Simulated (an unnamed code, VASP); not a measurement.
## In3Sb: VASP beside the unnamed code

Contents of INCAR:

```
  ALGO = Fast
  EDIFF = 1E-6
  ENCUT = 520
  GGA = PS
  ISIF = 2
  ISMEAR = 0
  LASPH = T
  LCHARG = T
  LELF = T
  LREAL = F
  LVHAR = T
  LWAVE = F
  NBANDS = 30
  NELM = 100
  PREC = Accurate
  SIGMA = 0.05
```

File KPOINTS:

```
k-points
0
Gamma
  10 10 10
```

POSCAR

```
In3Sb
1.0
    4.8369620000      0.0000000000      0.0000000000
    0.0000000000      4.8369620000      0.0000000000
    0.0000000000      0.0000000000      4.8369620000
In Sb
3 1
Direct
    0.5000000000      0.5000000000      0.0000000000
    0.5000000000      0.0000000000      0.5000000000
    0.0000000000      0.5000000000      0.5000000000
    0.0000000000      0.0000000000      0.0000000000
```

Input for the unnamed code:

```yaml
crystal:
  lattice:
    - [4.836962, 0.0, 0.0]
    - [0.0, 4.836962, 0.0]
    - [0.0, 0.0, 4.836962]
  atoms:
    - { symbol: In, position: [0.5, 0.5, 0.0] }
    - { symbol: In, position: [0.5, 0.0, 0.5] }
    - { symbol: In, position: [0.0, 0.5, 0.5] }
    - { symbol: Sb, position: [0.0, 0.0, 0.0] }
basis:
  ecutwfc: 420
kpoints:
  mp_grid: { grid: [10, 10, 10] }
hamiltonian:
  xc: pbesol
scf:
  occupations: { method: gaussian, width: 0.05 }
output:
  forces: true
  stress: true
  eigenvalues: true
```

Alike in both runs: task single point; functional PBEsol; k mesh 10 × 10 × 10; occupations gaussian, width 0.05 eV; no spin polarisation.

|  | VASP | unnamed code |
| --- | --- | --- |
| version | VASP 6.6.1 | unnamed code |
| potentials or method | VASP PAW PBE potentials, release 64 (In_d, Sb) | scalar-relativistic, plane waves, PAW |
| plane-wave cutoff (eV) | 520 | 420 |
| valence electrons in the cell | 44 | 54 |

|  | VASP | unnamed code | unnamed code less VASP |
| --- | --- | --- | --- |
| gap on the k mesh at the Fermi level (eV) | none | none | - |
| pressure (GPa) | -2.7 | -2.7 | 0.00 |

VASP's potentials were made for PBE, not for PBEsol. A gap of «none» marks a metal or a gap that the smearing closes. VASP's potentials hold 44 valence electrons a cell and the unnamed code's 54, so a difference there can come from the potentials and not from the codes.

Spin-orbit coupling is off throughout.

Cost of the runs:

- unnamed code: 14 s of wall time on 1 thread of an Intel Xeon at 2.7 GHz, started by `dft run input.yaml --threads 1 --pin off --max-ram 2560MiB --backend cpu --events-out ev --progress --plain --runs-dir out`.

Each time is that of a single run on a shared host, so it is rough. A time includes anything else that the run computed. The unnamed code was a development build. These times show the scale of the cost.
